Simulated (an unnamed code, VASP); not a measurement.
## Two plane-wave programs on Mg

INCAR

```
  ALGO = Normal
  EDIFF = 1E-6
  ENCUT = 520
  ISIF = 2
  ISMEAR = 0
  LASPH = True
  LCHARG = False
  LREAL = False
  LWAVE = False
  NBANDS = 7
  NELM = 80
  PREC = Accurate
  SIGMA = 0.1
```

KPOINTS

```
k-points
0
Gamma
  15 15 14
```

File POSCAR:

```
Mg
1.0
    3.0428875720      0.0000000000      0.0000000000
   -1.5214437860      2.6352179382      0.0000000000
    0.0000000000      0.0000000000      3.0374386147
Mg
1
Direct
    0.0000000000      0.0000000000      0.0000000000
```

Input for the unnamed code:

```yaml
crystal:
  lattice:
    - [3.042887572, 0.0, 0.0]
    - [-1.521443786, 2.6352179382, 0.0]
    - [0.0, 0.0, 3.0374386147]
  atoms:
    - { symbol: Mg, position: [0.0, 0.0, 0.0] }
basis:
  ecutwfc: 420
kpoints:
  mp_grid: { grid: [15, 15, 14] }
hamiltonian:
  xc: lda
scf:
  occupations: { method: gaussian, width: 0.1 }
output:
  forces: true
  stress: true
  eigenvalues: true
  populations: true
  write_density: true
  write_potential: true
  elf: true
  volumetric_format: npy
```

Alike in both runs: task single point; functional LDA; k mesh 15 × 15 × 14; occupations gaussian, width 0.1 eV; no spin polarisation.

```csv
,VASP,unnamed code
version,VASP 6.6.1,unnamed code
potentials or method,"VASP PAW LDA potentials, release 64 (Mg)","scalar-relativistic, plane waves, PAW"
plane-wave cutoff (eV),520,420
valence electrons in the cell,2,10
```

```csv
,VASP,unnamed code,unnamed code less VASP
gap on the k mesh at the Fermi level (eV),none,none,-
pressure (GPa),-0.5,-0.3,+0.25
```

LDA's correlation is that of Perdew and Zunger in VASP and of Perdew and Wang (1992) in the unnamed code. A gap of «none» marks a metal or a gap that the smearing closes. VASP's potentials hold 2 valence electrons a cell and the unnamed code's 10, so a difference there can come from the potentials and not from the codes.

Run times:

- unnamed code: 5.6 s of wall time on 1 thread (processor not recorded), started by `dft run input.yaml --threads 1 --pin off --max-ram 1331MiB --backend cpu --events-out ev --progress --plain --runs-dir out`.

Each run was timed once on a host shared with other jobs, which can slow it. A time includes anything else that the run computed. The unnamed code was a development build.
